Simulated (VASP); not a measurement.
# MoSeS in VASP: single point with PBEsol+D4

Aim: the single point of MoSeS with PBEsol+D4.

All numbers are computed with VASP 6.6.1; they aren't measurements. Logs are shortened: lines on timing, memory, paths and dates and some standing lists are left out, and cuts for length are marked.

**1. The cell of the first run**

The cell holds a slab with vacuum, 3 atoms: a = 3.185 Å, b = 3.185 Å, c = 26.000 Å, α = 90.00°, β = 90.00°, γ = 120.00°.

**2. Single point, PBEsol+D4**

INCAR

```
ALGO = Normal
DIPOL = 0.5 0.5 0.357
EDIFF = 1E-6
ENCUT = 400
GGA = PS
GGA_COMPAT = False
IDIPOL = 3
ISIF = 2
ISMEAR = 0
IVDW = 13
LASPH = True
LCHARG = False
LDIPOL = True
LREAL = False
LWAVE = False
NBANDS = 20
NELM = 120
NELMDL = -8
PREC = Accurate
SIGMA = 0.04
```

KPOINTS

```
k-points
0
Gamma
  12 12 1
```

POSCAR

```
MoSeS
1.0
    3.1854279809      0.0000000000      0.0000000000
   -1.5927139904      2.7586615534      0.0000000000
    0.0000000000      0.0000000000     26.0000000000
S Mo Se
1 1 1
Direct
    0.6666666667      0.3333333333      0.2960948516
    0.3333333333      0.6666666667      0.3548717145
    0.6666666667      0.3333333333      0.4201931190
```

Potentials or basis: VASP PAW PBE potentials, release 64 (S, Mo_sv, Se).

Started as:

```bash
$ cat potpaw_PBE.64/S/POTCAR potpaw_PBE.64/Mo_sv/POTCAR potpaw_PBE.64/Se/POTCAR > POTCAR
$ mpirun -np 1 vasp_std > vasp.out
```

OUTCAR:

```text
EDIFF = 1E-6
   ENCUT = 400
   GGA = PS
   ISIF = 2
   ISMEAR = 0
   IVDW = 13
   LASPH = True
   LREAL = False
   NELM = 120
   NELMDL = -8
   PREC = Accurate

 ion  position               nearest neighbor table
   1  0.667  0.333  0.296-   2 2.39   2 2.39   2 2.39
   2  0.333  0.667  0.355-   1 2.39   1 2.39   1 2.39   3 2.50   3 2.50   3 2.50
   3  0.667  0.333  0.420-   2 2.50   2 2.50   2 2.50

  LATTYP: Found a hexagonal cell.
 ALAT       =     3.1854279809
 C/A-ratio  =     8.1621685236

  Lattice vectors:

 A1 = (   3.1854279809,   0.0000000000,   0.0000000000)
 A2 = (  -1.5927139904,   2.7586615534,   0.0000000000)
 A3 = (   0.0000000000,   0.0000000000,  26.0000000000)

Analysis of symmetry for initial positions (statically):
=====================================================================
 Subroutine PRICEL returns:
 Original cell was already a primitive cell.

 Routine SETGRP: Setting up the symmetry group for a
 hexagonal supercell.

 Subroutine GETGRP returns: Found  6 space group operations
 (whereof  6 operations were pure point group operations)
 out of a pool of 24 trial point group operations.

The static configuration has the point symmetry C_3v.

Analysis of symmetry for dynamics (positions and initial velocities):
=====================================================================
 Subroutine PRICEL returns:
 Original cell was already a primitive cell.

 Routine SETGRP: Setting up the symmetry group for a
 hexagonal supercell.

 Subroutine GETGRP returns: Found  6 space group operations
 (whereof  6 operations were pure point group operations)
 out of a pool of 24 trial point group operations.

The dynamic configuration has the point symmetry C_3v.

 Subroutine INISYM returns: Found  6 space group operations
 (whereof  6 operations are pure point group operations),
 and found     1 'primitive' translations

----------------------------------------------------------------------------------------

                                     Primitive cell

  volume of cell :     228.4755

  direct lattice vectors                    reciprocal lattice vectors
     3.185427981  0.000000000  0.000000000     0.313929559  0.181247315  0.000000000
    -1.592713990  2.758661553  0.000000000     0.000000000  0.362494630  0.000000000
     0.000000000  0.000000000 26.000000000     0.000000000  0.000000000  0.038461538

  length of vectors
     3.185427981  3.185427981 26.000000000     0.362494630  0.362494630  0.038461538

  position of ions in fractional coordinates (direct lattice)
     0.666666667  0.333333333  0.296094852
     0.333333333  0.666666667  0.354871714
     0.666666667  0.333333333  0.420193119

  ion indices of the primitive-cell ions
   primitive index   ion index
                 1           1
                 2           2
                 3           3

----------------------------------------------------------------------------------------

 KPOINTS: k-points

Automatic generation of k-mesh.
 Grid dimensions read from file:
 generate k-points for:   12   12    1

 Generating k-lattice:

  Cartesian coordinates                     Fractional coordinates (reciprocal lattice)
     0.026160797  0.015103943  0.000000000     0.083333333  0.000000000  0.000000000
     0.000000000  0.030207886  0.000000000     0.000000000  0.083333333  0.000000000
     0.000000000  0.000000000  0.038461538     0.000000000  0.000000000  1.000000000

  Length of vectors
     0.030207886  0.030207886  0.038461538

  Shift w.r.t. Gamma in fractional coordinates (k-lattice)
     0.000000000  0.000000000  0.000000000

 Subroutine IBZKPT returns following result:
 ===========================================

 Found     19 irreducible k-points:

 Following reciprocal coordinates:
            Coordinates               Weight
  0.000000  0.000000  0.000000      1.000000
  0.083333 -0.000000  0.000000      6.000000
  0.166667 -0.000000  0.000000      6.000000
  0.250000 -0.000000  0.000000      6.000000
  0.333333 -0.000000  0.000000      6.000000
  0.416667 -0.000000  0.000000      6.000000
[... 11 lines left out ...]
  0.333333  0.250000  0.000000     12.000000
  0.333333  0.333333  0.000000      2.000000
   k-points           NKPTS =     19   k-points in BZ     NKDIM =     19   number of bands    NBANDS=     20
   number of dos      NEDOS =    301   number of ions     NIONS =      3
   total plane-waves  NPLWV = 103680
   dimension x,y,z NGX =    24 NGY =   24 NGZ =  180
   dimension x,y,z NGXF=    48 NGYF=   48 NGZF=  360
   ions per type =               1   1   1
   NGX,Y,Z   is equivalent  to a cutoff of  12.53, 12.53, 11.51 a.u.
   NGXF,Y,Z  is equivalent  to a cutoff of  25.05, 25.05, 23.02 a.u.
 SYSTEM =  unknown system
   PREC   = accura    normal or accurate (medium, high low for compatibility)
   ISTART =      0    job   : 0-new  1-cont  2-samecut
   ICHARG =      2    charge: 1-file 2-atom 10-const
   ISPIN  =      1    spin polarized calculation?
   LNONCOLLINEAR =      F non collinear calculations
   LSORBIT =      F    spin-orbit coupling
   LASPH  =      T    aspherical Exc in radial PAW
   ENCUT  =  400.0 eV  29.40 Ry    5.42 a.u.   5.19  5.19 42.40*2*pi/ulx,y,z
   NELM   =    120;   NELMIN=  2; NELMDL= -8     # of ELM steps
   EDIFF  = 0.1E-05   stopping-criterion for ELM
   LREAL  =      F    real-space projection
   EDIFFG = 0.1E-04   stopping-criterion for IOM
   NSW    =      0    number of steps for IOM
   IBRION =     -1    ionic relax: 0-MD 1-quasi-New 2-CG
   NFREE  =      0    steps in history (QN), initial steepest desc. (CG)
   ISIF   =      2    stress and relaxation
   ISYM   =      2    0-nonsym 1-usesym 2-fastsym
   POTIM  = 0.5000    time-step for ionic-motion
   TEBEG  =    0.0;   TEEND  =   0.0 temperature during run
   PSTRESS=    0.0 pullay stress
   NELECT =      26.0000    total number of electrons
   NUPDOWN=      -1.0000    fix difference up-down
   EMIN   =  10.00;   EMAX   =-10.00  energy-range for DOS
   EFERMI =   0.00;   METHOD = LEGACY
   ISMEAR =     0;   SIGMA  =   0.04  broadening in eV -4-tet -1-fermi 0-gaus
   EFERMI_NEDOS =   21; number of points for ismear=-14 and -15
   IALGO  =     38    algorithm
   IMIX   =      4    mixing-type and parameters
     AMIX     =   0.40;   BMIX     =  1.00
     AMIX_MAG =   1.60;   BMIX_MAG =  1.00
  volume/ion in A,a.u.               =      76.16       513.94
  Fermi-wavevector in a.u.,A,eV,Ry     =   0.793328  1.499172  8.563089  0.629369
  Thomas-Fermi vector in A             =   1.899242
   LORBIT       =      0    0 simple, 1 ext, 2 COOP (PROOUT), +10 PAW based schemes
   GGA     = PS    functional components
   LHFCALC =     F    Hartree Fock is set to
   AEXX    =    0.0000 exact exchange contribution
   IVDW    =    13    specifies the selected vdW correction
   LEPSILON=     F    determine dielectric tensor
   LRPA    =     F    only Hartree local field effects (RPA)
 non-spin polarized calculation
 Gauss-broadening in eV      SIGMA  =   0.04
  energy-cutoff  :      400.00
  volume of cell :      228.48
 maximum number of plane-waves:      4178
 NGX is ok and might be reduce to    24
   NGX = 11   NGY = 11   NGZ = 85

 dipolmoment           0.000000      0.000000      0.000015 electrons x Angstroem

 number of electron      26.0000000 magnetization

 dipolmoment           0.000000      0.000000     -0.034219 electrons x Angstroem

 Free energy of the ion-electron system (eV)
  ---------------------------------------------------
  ext. energy  EPLUGINS =         0.00000000
  ---------------------------------------------------
  free energy    TOTEN  =       -22.47647567 eV

  energy without entropy =      -22.47647567  energy(sigma->0) =      -22.47647567

 E-fermi :  -2.4930     XC(G=0):  -3.0645

 val. band max:       -2.6725322013   @ k =   0.3333   0.3333   0.0000
 cond. band min:      -0.9303133627   @ k =   0.1667   0.1667   0.0000
 fundamental gap:      1.7422188386
 Fermi energy:        -2.4930486278

 k-point     1 :       0.0000    0.0000    0.0000
  band No.  band energies     occupation
      1     -63.3144      2.00000
      2     -37.5468      2.00000
      3     -37.2837      2.00000
      4     -37.2837      2.00000
      5     -17.1101      2.00000
      6     -15.7272      2.00000
[... 12 lines left out ...]
     19       2.9564      0.00000
     20       2.9874      0.00000

 k-point     2 :       0.0833   -0.0000    0.0000
  band No.  band energies     occupation
      1     -63.3119      2.00000
      2     -37.5416      2.00000
      3     -37.3094      2.00000
      4     -37.2895      2.00000
      5     -17.0032      2.00000
      6     -15.6742      2.00000
[... 12 lines left out ...]
     19       3.1177      0.00000
     20       3.1399      0.00000

 k-point     3 :       0.1667   -0.0000    0.0000
  band No.  band energies     occupation
      1     -63.3050      2.00000
      2     -37.5272      2.00000
      3     -37.3796      2.00000
      4     -37.3055      2.00000
      5     -16.6974      2.00000
      6     -15.5234      2.00000
[... 12 lines left out ...]
     19       3.5288      0.00000
     20       3.5488      0.00000

 k-point     4 :       0.2500   -0.0000    0.0000
  band No.  band energies     occupation
      1     -63.2955      2.00000
      2     -37.5076      2.00000
      3     -37.4743      2.00000
      4     -37.3273      2.00000
      5     -16.2382      2.00000
      6     -15.3001      2.00000
[... 12 lines left out ...]
     19       4.1354      0.00000
     20       4.2011      0.00000

 k-point     5 :       0.3333   -0.0000    0.0000
  band No.  band energies     occupation
      1     -63.2860      2.00000
      2     -37.5676      2.00000
      3     -37.4877      2.00000
      4     -37.3490      2.00000
      5     -15.7123      2.00000
      6     -15.0503      2.00000
[... 12 lines left out ...]
     19       4.7624      0.00000
     20       5.0145      0.00000

 k-point     6 :       0.4167   -0.0000    0.0000
  band No.  band energies     occupation
      1     -63.2790      2.00000
      2     -37.6350      2.00000
      3     -37.4733      2.00000
      4     -37.3649      2.00000
      5     -15.2668      2.00000
      6     -14.8409      2.00000
[... 12 lines left out ...]
     19       4.8192      0.00000
     20       5.0362      0.00000

 k-point     7 :       0.5000   -0.0000    0.0000
  band No.  band energies     occupation
      1     -63.2765      2.00000
      2     -37.6593      2.00000
      3     -37.4680      2.00000
      4     -37.3707      2.00000
      5     -15.0888      2.00000
      6     -14.7531      2.00000
[... 12 lines left out ...]
     19       5.0269      0.00000
     20       5.3076      0.00000
[... 162 lines left out ...]
 k-point    15 :       0.3333    0.1667    0.0000
  band No.  band energies     occupation
      1     -63.2765      2.00000
      2     -37.6126      2.00000
      3     -37.4681      2.00000
      4     -37.4193      2.00000
      5     -15.1137      2.00000
      6     -14.7465      2.00000
[... 12 lines left out ...]
     19       5.4807      0.00000
     20       6.0339      0.00000

 k-point    16 :       0.4167    0.1667    0.0000
  band No.  band energies     occupation
      1     -63.2743      2.00000
      2     -37.6287      2.00000
      3     -37.4635      2.00000
      4     -37.4295      2.00000
      5     -14.9591      2.00000
      6     -14.6633      2.00000
[... 12 lines left out ...]
     19       6.0103      0.00000
     20       6.5036      0.00000

 k-point    17 :       0.2500    0.2500    0.0000
  band No.  band energies     occupation
      1     -63.2765      2.00000
      2     -37.5904      2.00000
      3     -37.4681      2.00000
      4     -37.4420      2.00000
      5     -15.1221      2.00000
      6     -14.7440      2.00000
[... 12 lines left out ...]
     19       5.4569      0.00000
     20       5.8355      0.00000

 k-point    18 :       0.3333    0.2500    0.0000
  band No.  band energies     occupation
      1     -63.2730      2.00000
      2     -37.5950      2.00000
      3     -37.4795      2.00000
      4     -37.4608      2.00000
      5     -14.8838      2.00000
      6     -14.6090      2.00000
[... 12 lines left out ...]
     19       5.3091      0.00000
     20       6.4147      0.00000

 k-point    19 :       0.3333    0.3333    0.0000
  band No.  band energies     occupation
      1     -63.2717      2.00000
      2     -37.5668      2.00000
      3     -37.5232      2.00000
      4     -37.4582      2.00000
      5     -14.7997      2.00000
      6     -14.5532      2.00000
[... 12 lines left out ...]
     19       4.5181      0.00000
     20       6.7899      0.00000

------------------------ aborting loop because EDIFF is reached ----------------------------------------

 vacuum level on the upper side and lower side of the slab       (xc-potential included)        -0.352         0.337

  DFT-D4 for vdW energy calculation

  Edisp (eV):   -0.54146

  FORCE on cell =-STRESS in cart. coord.  units (eV):
  Direction    XX          YY          ZZ          XY          YZ          ZX
  --------------------------------------------------------------------------------------
  -------------------------------------------------------------------------------------
  Total      -0.00873    -0.00873     0.06216    -0.00000     0.00000     0.00000
  in kB      -0.06119    -0.06119     0.43587    -0.00000     0.00000     0.00000
  external pressure =        0.10 kB  Pullay stress =        0.00 kB

 VOLUME and BASIS-vectors are now :
 -----------------------------------------------------------------------------
  energy-cutoff  :      400.00
  volume of cell :      228.48
      direct lattice vectors                 reciprocal lattice vectors
     3.185427981  0.000000000  0.000000000     0.313929559  0.181247315  0.000000000
    -1.592713990  2.758661553  0.000000000     0.000000000  0.362494630  0.000000000
     0.000000000  0.000000000 26.000000000     0.000000000  0.000000000  0.038461538

 POSITION                                       TOTAL-FORCE (eV/Angst)
 -----------------------------------------------------------------------------------
      1.59271      0.91955      7.69847        -0.000000     -0.000000     -0.005271
     -0.00000      1.83911      9.22666         0.000000     -0.000000     -0.089175
      1.59271      0.91955     10.92502        -0.000000      0.000000      0.094446
 -----------------------------------------------------------------------------------
    total drift:                                0.000000      0.000000     -0.000070

  FREE ENERGIE OF THE ION-ELECTRON SYSTEM (eV)
  ---------------------------------------------------
  free  energy   TOTEN  =       -23.0179332151 eV

  energy  without entropy=      -23.0179332151  energy(sigma->0) =      -23.01793322

 vacuum level on the upper side and lower side of the slab         2.617         3.323
```

It took 2 min on 1 thread of Intel Xeon 8481C, shared host; peak memory 0.32 GiB.

What came out:

| Quantity | Value |
| --- | --- |
| Free energy | -23.0179 eV |
| Largest force | 0.094 eV/Å |
| Band gap on the k mesh | 1.74 eV (least direct gap 1.76 eV) |
| Dispersion energy per atom | -0.180 eV |

Forces in eV/Å, atoms in the order of the input:
```
S    0.000  0.000 -0.005
Mo   0.000  0.000 -0.089
Se   0.000  0.000  0.094
```

Levels at points of the mesh, in eV from the valence-band top:
| k point | band 9 | band 10 | band 11 | band 12 | band 13 | band 14 | band 15 | band 16 | band 17 | band 18 |
| --- | --- | --- | --- | --- | --- | --- | --- | --- | --- | --- |
| (0.00, 0.00, 0.00) | -2.45 | -2.05 | -1.13 | -1.13 | -0.13 | 2.99 | 2.99 | 3.38 | 3.38 | 4.86 |
| (0.50, 0.00, 0.00) | -4.03 | -3.01 | -1.97 | -0.67 | -0.62 | 2.30 | 2.69 | 3.82 | 4.40 | 5.93 |

Caveat: the PAW data sets were made with another functional, which shifts forces and pressure a little.
